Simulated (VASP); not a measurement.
A run of VASP 6.6.1:

The input INCAR:

```
PREC = Accurate ; ENCUT = 600
EDIFF = 1E-6 ; ISMEAR = 0
SIGMA = 0.1 ; LREAL = F
LASPH = T ; NELM = 120
ALGO = Normal ; ISIF = 2
LWAVE = F ; LCHARG = T
GGA = PE ; IVDW = 12
LELF = T ; LVHAR = T
NBANDS = 29 ; GGA_COMPAT = F
```

Contents of KPOINTS:

```
Automatic mesh
0
Gamma
  12 12 8
```

POSCAR

```
Y2Si3O
1.0
    5.5444974191      0.0000000000      0.0000000000
   -2.7722487095      4.8016756161      0.0000000000
    0.0000000000      0.0000000000      4.8119549200
Y Si O
2 3 1
Direct
    0.3333333333      0.6666666667      0.5000000000
    0.6666666667      0.3333333333      0.5000000000
    0.5000000000      0.0000000000      0.0000000000
    0.0000000000      0.5000000000      0.0000000000
    0.5000000000      0.5000000000      0.0000000000
    0.0000000000      0.0000000000      0.0000000000
```

Potentials or basis: VASP PAW PBE potentials, release 64 (Y_sv, Si, O).

Command:

```bash
$ cat potpaw_PBE.64/Y_sv/POTCAR potpaw_PBE.64/Si/POTCAR potpaw_PBE.64/O/POTCAR > POTCAR
$ mpirun -np 1 vasp_std > vasp.out
```

Hardware: 1 thread of Oxide Virtual Turin-like Processor, on a shared host.

Problem. How long does it take, and how much memory?

Solution. It took 10 min on 1 thread of Oxide Virtual Turin-like Processor, on a shared host, peak memory 0.57 GiB. Counts: scf iterations 17, k points 95.
